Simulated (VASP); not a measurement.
Set up this calculation in VASP 6.6.1, as the native input.

```
Task                   : single point
Functional             : LDA
Potentials or basis    : VASP PAW LDA potentials, release 64 (Se, Mg)
Cutoff                 : 600 eV
k mesh                 : 5 × 5 × 5
Occupations            : fermi-dirac, width 0.05 eV
Spin                   : no spin polarisation
Dipole correction      : no
Further INCAR settings : ALGO = Normal; EDIFF = 1e-06; NBANDS = 11
```

The structure of MgSe lies in POSCAR:

```
MgSe
1.0
    0.0000000000      2.9689276942      2.9689276942
    2.9689276942      0.0000000000      2.9689276942
    2.9689276942      2.9689276942      0.0000000000
Se Mg
1 1
Direct
    0.7532220000      0.7513690000      0.7451480000
    0.0012940000     -0.0010060000      0.0003560000
```

One way to write it, as run:

INCAR

```
PREC = Accurate ; ENCUT = 600
EDIFF = 1E-6 ; ISMEAR = -1
SIGMA = 0.05 ; LREAL = False
LASPH = True ; NELM = 120
ALGO = Normal ; ISIF = 2
LWAVE = False ; LCHARG = False
NBANDS = 11 ; GGA_COMPAT = False
```

KPOINTS

```
Automatic mesh
0
Gamma
  5 5 5
```

Potentials or basis: VASP PAW LDA potentials, release 64 (Se, Mg).

The run is started by

```bash
$ cat potpaw_LDA.64/Se/POTCAR potpaw_LDA.64/Mg/POTCAR > POTCAR
$ mpirun -np 1 vasp_std > vasp.out
```

Results of the run:

* Pressure: -1.7 GPa
* Largest force: 0.090 eV/Å
* Band gap on the k mesh: 2.40 eV, direct

Run time: 37 s on 1 thread of Intel(R) Xeon(R) Platinum 8488C (Sapphire Rapids), with other jobs on the host, peak memory 0.2 GiB.
